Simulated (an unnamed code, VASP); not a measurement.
C33O2 in VASP and in the unnamed code

```
CELL_PARAMETERS angstrom
9.86400 0.00000 0.00000
-4.93200 8.54247 0.00000
0.00000 0.00000 11.00000
ATOMIC_POSITIONS crystal
C 0.00245 0.00039 0.08341
C 0.16908 0.08368 0.08269
C 0.00241 0.25037 0.08380
C 0.16913 0.33378 0.08290
C 0.00246 0.50042 0.08450
C 0.16913 0.58376 0.08426
C 0.00245 0.75042 0.08427
C 0.16909 0.83372 0.08420
C 0.25243 0.00040 0.08354
C 0.41912 0.08374 0.08388
C 0.25250 0.25037 0.08216
C 0.41919 0.33380 0.08246
C 0.25252 0.50048 0.08339
C 0.41919 0.58378 0.08322
C 0.25246 0.75043 0.08439
C 0.41912 0.83374 0.08438
C 0.50246 0.00040 0.08445
C 0.66913 0.08374 0.08455
C 0.50247 0.25042 0.08350
C 0.66915 0.33378 0.08420
C 0.50250 0.50047 0.08289
C 0.66910 0.58376 0.08380
C 0.50247 0.75042 0.08404
C 0.66913 0.83374 0.08422
C 0.75246 0.00040 0.08437
C 0.91912 0.08371 0.08385
C 0.75244 0.25041 0.08455
C 0.91911 0.33374 0.08445
C 0.75245 0.50041 0.08420
C 0.91911 0.58375 0.08449
C 0.75245 0.75042 0.08412
C 0.91912 0.83376 0.08405
C 0.24199 0.28956 0.36744
O 0.35437 0.41190 0.36631
O 0.12967 0.16717 0.36942
```

Alike in both runs: functional r2SCAN; dispersion D3(BJ); k mesh 1 × 1 × 1; occupations fermi-dirac, width 0.05 eV; no spin polarisation.

The unnamed code relaxed the structure, and its values are those at the end. VASP's run is a single point on that final structure, the one shown.

|  | VASP | unnamed code |
| --- | --- | --- |
| version | VASP 6.6.1 | unnamed code |
| potentials or method | VASP PAW PBE potentials, release 64 (C_h, O_h) | scalar-relativistic, plane waves, PAW |
| plane-wave cutoff (eV) | 1100 | 500 |
| valence electrons in the cell | 144 | 144 |

```tsv
	VASP	unnamed code	unnamed code less VASP
rms of the force components (eV/Å)	0.009	0.006	-0.0029
```

VASP's potentials were made for PBE, not for r2SCAN. The unnamed code's warnings: dispersion damping borrowed.

How long it took:

|  | VASP | unnamed code |
| --- | --- | --- |
| wall time | not given | 109 s |
| run on | 1 core | 2 threads |
| processor | Intel Xeon Platinum 8259CL (Skylake/Cascade Lake) | Intel Xeon 6975P-C (Granite Rapids) |
| launch command | `mpirun -np 1 vasp_gam > vasp.out` | `dft run input.yaml --threads 2 --pin off --max-ram 5120MiB --backend cpu --events-out ev --progress --plain --runs-dir out` |

Each time is that of a single run on a host shared with other jobs, which can slow it. The unnamed code's time covers its whole relaxation, of 6 steps. The unnamed code was a development build.
